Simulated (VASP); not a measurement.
# InBiSe4 (P-3m1) in VASP: single point with PBE

Aim: the single point of InBiSe4 with PBE.

Program: VASP 6.6.1. These are calculated values, not measurements. Logs are shortened: lines on timing, memory, paths and dates and some standing lists are left out, and cuts for length are marked.

**1. The cell of the first run**

It takes space group P-3m1 (No. 164, trigonal). The conventional cell has a = 4.139 Å, b = 4.139 Å, c = 10.621 Å, α = 90.00°, β = 90.00°, γ = 120.00°. Within 3.7 Å of In (site symmetry -3m) lie 6 Se at 2.81 Å. Within 3.9 Å of Bi (site symmetry -3m) lie 6 Se at 2.94 Å. Se (site symmetry 3m) has 3 In at 2.81 Å and 6 Se at 3.19 to 3.81 Å within 3.9 Å. Se (site symmetry 3m) has 3 Bi at 2.94 Å and 3 Se at 3.19 Å within 3.9 Å.

**2. Single point, PBE**

POSCAR

```
InBiSe4
1.0
    4.1393625208      0.0000000000      0.0000000000
   -2.0696812604      3.5847930985      0.0000000000
    0.0000000000      0.0000000000     10.6205568440
In Bi Se
1 1 4
Direct
    0.0000000000      0.0000000000      0.0000000000
    0.0000000000      0.0000000000      0.5000000000
    0.3333333333      0.6666666667      0.1395430113
    0.6666666667      0.3333333333      0.8604569887
    0.3333333333      0.6666666667      0.6614661776
    0.6666666667      0.3333333333      0.3385338224
```

INCAR.step1

```
SYSTEM = InBiSe4
  ALGO = Normal
  EDIFF = 1E-6
  ENCUT = 400
  GGA = PE
  GGA_COMPAT = .FALSE.
  ISIF = 2
  ISMEAR = 0
  LASPH = .TRUE.
  LCHARG = .TRUE.
  LORBIT = 11
  LREAL = .FALSE.
  LWAVE = .FALSE.
  NBANDS = 35
  NEDOS = 2001
  NELM = 120
  PREC = Accurate
  SIGMA = 0.1
```

KPOINTS.step1

```
k-points
0
G
  12 12 4
  0 0 0
```

INCAR.step2

```
SYSTEM = InBiSe4
  ALGO = Normal
  EDIFF = 1E-6
  ENCUT = 400
  GGA = PE
  GGA_COMPAT = .FALSE.
  ICHARG = 11
  ISIF = 2
  ISMEAR = -5
  LASPH = .TRUE.
  LCHARG = .FALSE.
  LORBIT = 11
  LREAL = .FALSE.
  LWAVE = .FALSE.
  NBANDS = 35
  NEDOS = 2001
  NELM = 120
  PREC = Accurate
  SIGMA = 0.1
```

KPOINTS.step2

```
k-points
0
G
  18 18 6
  0 0 0
```

Potentials or basis: VASP PAW PBE potentials, release 64 (In_d, Bi_d, Se).

On the command line:

```
> cat potpaw_PBE.64/In_d/POTCAR potpaw_PBE.64/Bi_d/POTCAR potpaw_PBE.64/Se/POTCAR > POTCAR
> cp INCAR.step1 INCAR
> cp KPOINTS.step1 KPOINTS
> mpirun -np 1 vasp_std > vasp.out
> cp INCAR.step2 INCAR
> cp KPOINTS.step2 KPOINTS
> mpirun -np 1 vasp_std > vasp.out
```

OUTCAR:

```text
SYSTEM = InBiSe4
   EDIFF = 1E-6
   ENCUT = 400
   GGA = PE
   ICHARG = 11
   ISIF = 2
   ISMEAR = -5
   LASPH = .TRUE.
   LORBIT = 11
   LREAL = .FALSE.
   NELM = 120
   PREC = Accurate

 ion  position               nearest neighbor table
   1  0.000  0.000  0.000-   3 2.81   4 2.81   4 2.81   3 2.81   4 2.81   3 2.81
   2  0.000  0.000  0.500-   5 2.94   6 2.94   6 2.94   5 2.94   6 2.94   5 2.94
   3  0.333  0.667  0.140-   1 2.81   1 2.81   1 2.81
   4  0.667  0.333  0.860-   1 2.81   1 2.81   1 2.81
   5  0.333  0.667  0.661-   2 2.94   2 2.94   2 2.94
   6  0.667  0.333  0.339-   2 2.94   2 2.94   2 2.94

  LATTYP: Found a hexagonal cell.
 ALAT       =     4.1393625208
 C/A-ratio  =     2.5657469696

  Lattice vectors:

 A1 = (   4.1393625208,   0.0000000000,   0.0000000000)
 A2 = (  -2.0696812604,   3.5847930985,   0.0000000000)
 A3 = (   0.0000000000,   0.0000000000,  10.6205568440)

Analysis of symmetry for initial positions (statically):
=====================================================================
 Subroutine PRICEL returns:
 Original cell was already a primitive cell.

 Routine SETGRP: Setting up the symmetry group for a
 hexagonal supercell.

 Subroutine GETGRP returns: Found 12 space group operations
 (whereof 12 operations were pure point group operations)
 out of a pool of 24 trial point group operations.

The static configuration has the point symmetry D_3d.

Analysis of symmetry for dynamics (positions and initial velocities):
=====================================================================
 Subroutine PRICEL returns:
 Original cell was already a primitive cell.

 Routine SETGRP: Setting up the symmetry group for a
 hexagonal supercell.

 Subroutine GETGRP returns: Found 12 space group operations
 (whereof 12 operations were pure point group operations)
 out of a pool of 24 trial point group operations.

The dynamic configuration has the point symmetry D_3d.

 Subroutine INISYM returns: Found 12 space group operations
 (whereof 12 operations are pure point group operations),
 and found     1 'primitive' translations

----------------------------------------------------------------------------------------

                                     Primitive cell

  volume of cell :     157.5959

  direct lattice vectors                    reciprocal lattice vectors
     4.139362521  0.000000000  0.000000000     0.241583093  0.139478064  0.000000000
    -2.069681260  3.584793099  0.000000000     0.000000000  0.278956127  0.000000000
     0.000000000  0.000000000 10.620556844     0.000000000  0.000000000  0.094157022

  length of vectors
     4.139362521  4.139362521 10.620556844     0.278956127  0.278956127  0.094157022

  position of ions in fractional coordinates (direct lattice)
     0.000000000  0.000000000  0.000000000
     0.000000000  0.000000000  0.500000000
     0.333333333  0.666666667  0.139543011
     0.666666667  0.333333333  0.860456989
     0.333333333  0.666666667  0.661466178
     0.666666667  0.333333333  0.338533822

  ion indices of the primitive-cell ions
   primitive index   ion index
                 1           1
                 2           2
                 3           3
                 4           4
                 5           5
                 6           6

----------------------------------------------------------------------------------------

 KPOINTS: k-points

Automatic generation of k-mesh.
 Grid dimensions read from file:
 generate k-points for:   18   18    6

 Generating k-lattice:

  Cartesian coordinates                     Fractional coordinates (reciprocal lattice)
     0.013421283  0.007748781  0.000000000     0.055555556  0.000000000  0.000000000
     0.000000000  0.015497563  0.000000000     0.000000000  0.055555556  0.000000000
     0.000000000  0.000000000  0.015692837     0.000000000  0.000000000  0.166666667

  Length of vectors
     0.015497563  0.015497563  0.015692837

  Shift w.r.t. Gamma in fractional coordinates (k-lattice)
     0.000000000  0.000000000  0.000000000

 TETIRR: Found   2825 inequivalent tetrahedra from    11664

 Subroutine IBZKPT returns following result:
 ===========================================

 Found    202 irreducible k-points:

 Following reciprocal coordinates:
            Coordinates               Weight
  0.000000  0.000000  0.000000      1.000000
  0.055556 -0.000000  0.000000      6.000000
  0.111111 -0.000000  0.000000      6.000000
  0.166667  0.000000  0.000000      6.000000
  0.222222 -0.000000  0.000000      6.000000
  0.277778 -0.000000  0.000000      6.000000
[... 16 lines left out ...]
  0.333333  0.111111  0.000000     12.000000
  0.388889  0.111111  0.000000     12.000000
 [... further k-points ...]
   k-points           NKPTS =    202   k-points in BZ     NKDIM =    202   number of bands    NBANDS=     35
   number of dos      NEDOS =   2001   number of ions     NIONS =      6
   total plane-waves  NPLWV =  54880
   dimension x,y,z NGX =    28 NGY =   28 NGZ =   70
   dimension x,y,z NGXF=    56 NGYF=   56 NGZF=  140
   ions per type =               1   1   4
   NGX,Y,Z   is equivalent  to a cutoff of  11.25, 11.25, 10.96 a.u.
   NGXF,Y,Z  is equivalent  to a cutoff of  22.49, 22.49, 21.91 a.u.
 SYSTEM =  InBiSe4
   PREC   = accura    normal or accurate (medium, high low for compatibility)
   ISTART =      0    job   : 0-new  1-cont  2-samecut
   ICHARG =     11    charge: 1-file 2-atom 10-const
   ISPIN  =      1    spin polarized calculation?
   LNONCOLLINEAR =      F non collinear calculations
   LSORBIT =      F    spin-orbit coupling
   LASPH  =      T    aspherical Exc in radial PAW
   ENCUT  =  400.0 eV  29.40 Ry    5.42 a.u.   6.75  6.75 17.32*2*pi/ulx,y,z
   NELM   =    120;   NELMIN=  2; NELMDL=  0     # of ELM steps
   EDIFF  = 0.1E-05   stopping-criterion for ELM
   LREAL  =      F    real-space projection
   EDIFFG = 0.1E-04   stopping-criterion for IOM
   NSW    =      0    number of steps for IOM
   IBRION =     -1    ionic relax: 0-MD 1-quasi-New 2-CG
   NFREE  =      0    steps in history (QN), initial steepest desc. (CG)
   ISIF   =      2    stress and relaxation
   ISYM   =      2    0-nonsym 1-usesym 2-fastsym
   POTIM  = 0.5000    time-step for ionic-motion
   TEBEG  =    0.0;   TEEND  =   0.0 temperature during run
   PSTRESS=    0.0 pullay stress
   NELECT =      52.0000    total number of electrons
   NUPDOWN=      -1.0000    fix difference up-down
   EMIN   =  10.00;   EMAX   =-10.00  energy-range for DOS
   EFERMI =   0.00;   METHOD = LEGACY
   ISMEAR =    -5;   SIGMA  =   0.10  broadening in eV -4-tet -1-fermi 0-gaus
   EFERMI_NEDOS =   21; number of points for ismear=-14 and -15
   IALGO  =     38    algorithm
   IMIX   =      4    mixing-type and parameters
     AMIX     =   0.40;   BMIX     =  1.00
     AMIX_MAG =   1.60;   BMIX_MAG =  1.00
  volume/ion in A,a.u.               =      26.27       177.25
  Fermi-wavevector in a.u.,A,eV,Ry     =   1.131256  2.137764 17.411930  1.279741
  Thomas-Fermi vector in A             =   2.267955
   LORBIT       =     11    0 simple, 1 ext, 2 COOP (PROOUT), +10 PAW based schemes
   GGA     = PE    functional components
   LHFCALC =     F    Hartree Fock is set to
   AEXX    =    0.0000 exact exchange contribution
   IVDW    =     0    specifies the selected vdW correction
   LEPSILON=     F    determine dielectric tensor
   LRPA    =     F    only Hartree local field effects (RPA)
 non-spin polarized calculation
 Fermi weights with tetrahedron method with Bloechl corrections
  energy-cutoff  :      400.00
  volume of cell :      157.60
 maximum number of plane-waves:      2888

 number of electron      52.0000011 magnetization

 Free energy of the ion-electron system (eV)
  ---------------------------------------------------
  ext. energy  EPLUGINS =         0.00000000
  ---------------------------------------------------
  free energy    TOTEN  =       -21.63568517 eV

  energy without entropy =      -21.63568517  energy(sigma->0) =      -21.63568517

 E-fermi :   4.4903     XC(G=0):  -9.6274

 val. band max:        4.5523004291   @ k =   0.1111   0.1111   0.1667
 cond. band min:       4.4420054128   @ k =   0.1111   0.1111   0.5000
 fundamental gap:     -0.1102950162
 Fermi energy:         4.4902634506

 k-point     1 :       0.0000    0.0000    0.0000
  band No.  band energies     occupation
      1     -18.3430      2.00000
      2     -18.3430      2.00000
      3     -18.3334      2.00000
      4     -18.3228      2.00000
      5     -18.3228      2.00000
      6      -9.7266      2.00000
[... 27 lines left out ...]
     34       9.4846      0.00000
     35      10.9450      0.00000

 k-point     2 :       0.0556   -0.0000    0.0000
  band No.  band energies     occupation
      1     -18.3434      2.00000
      2     -18.3423      2.00000
      3     -18.3330      2.00000
      4     -18.3233      2.00000
      5     -18.3229      2.00000
      6      -9.7382      2.00000
[... 27 lines left out ...]
     34       9.5229      0.00000
     35      11.0025      0.00000

 k-point     3 :       0.1111   -0.0000    0.0000
  band No.  band energies     occupation
      1     -18.3447      2.00000
      2     -18.3403      2.00000
      3     -18.3316      2.00000
      4     -18.3244      2.00000
      5     -18.3228      2.00000
      6      -9.7709      2.00000
[... 27 lines left out ...]
     34       9.6378      0.00000
     35      11.0106      0.00000
[... 723 lines left out ...]
 k-point    23 :       0.3333    0.1111    0.0000
  band No.  band energies     occupation
      1     -18.3575      2.00000
      2     -18.3336      2.00000
      3     -18.3323      2.00000
      4     -18.3186      2.00000
      5     -18.3130      2.00000
      6      -9.9853      2.00000
[... 27 lines left out ...]
     34      10.8229      0.00000
     35      11.4265      0.00000

 k-point    24 :       0.3889    0.1111    0.0000
  band No.  band energies     occupation
      1     -18.3592      2.00000
      2     -18.3336      2.00000
      3     -18.3330      2.00000
      4     -18.3160      2.00000
      5     -18.3124      2.00000
      6     -10.0038      2.00000
[... 27 lines left out ...]
     34      10.8867      0.00000
     35      11.6266      0.00000

 [... further k-points ...]
[... 5 lines left out ...]
  --------------------------------------------------------------------------------------
  -------------------------------------------------------------------------------------
  Total       -0.0773158     -0.0773158     -0.0662848      0.0000000      0.0000000      0.0000000
  in kB       -0.7860207     -0.7860207     -0.6738757      0.0000000      0.0000000      0.0000000
  external PRESSURE =      -0.7486391 kB  Pullay stress =       0.0000000 kB

 VOLUME and BASIS-vectors are now :
 -----------------------------------------------------------------------------
  energy-cutoff  :      400.00
  volume of cell :      157.60
      direct lattice vectors                 reciprocal lattice vectors
     4.139362521  0.000000000  0.000000000     0.241583093  0.139478064  0.000000000
    -2.069681260  3.584793099  0.000000000     0.000000000  0.278956127  0.000000000
     0.000000000  0.000000000 10.620556844     0.000000000  0.000000000  0.094157022

 POSITION                                       TOTAL-FORCE (eV/Angst)
 -----------------------------------------------------------------------------------
      0.00000      0.00000      0.00000         0.000000      0.000000      0.000000
      0.00000      0.00000      5.31028         0.000000      0.000000      0.000000
     -0.00000      2.38986      1.48202        -0.000000      0.000000      0.012083
      2.06968      1.19493      9.13853        -0.000000     -0.000000     -0.012083
     -0.00000      2.38986      7.02514         0.000000      0.000000      0.015478
      2.06968      1.19493      3.59542         0.000000      0.000000     -0.015478
 -----------------------------------------------------------------------------------
    total drift:                               -0.000000     -0.000000      0.000000

  FREE ENERGIE OF THE ION-ELECTRON SYSTEM (eV)
  ---------------------------------------------------
  free  energy   TOTEN  =       -21.6356851740 eV

  energy  without entropy=      -21.6356851740  energy(sigma->0) =      -21.63568517

 total charge

# of ion       s       p       d       tot
------------------------------------------
    1        0.795   0.580   9.902  11.277
    2        1.581   1.108   9.963  12.652
    3        1.496   2.217   0.026   3.739
    4        1.496   2.217   0.026   3.739
    5        1.501   2.209   0.026   3.736
    6        1.501   2.209   0.026   3.736
--------------------------------------------------
tot          8.371  10.540  19.968  38.879
```

It took 10 min on 1 thread of Oxide Virtual Turin-like, shared host; peak memory 0.7 GiB.

Results:

* Valence electrons inside the program's atomic spheres: In 11.28; Bi 12.65; Se 3.74

Caveat: spin-orbit coupling is left out, which moves the levels of the heavy elements.
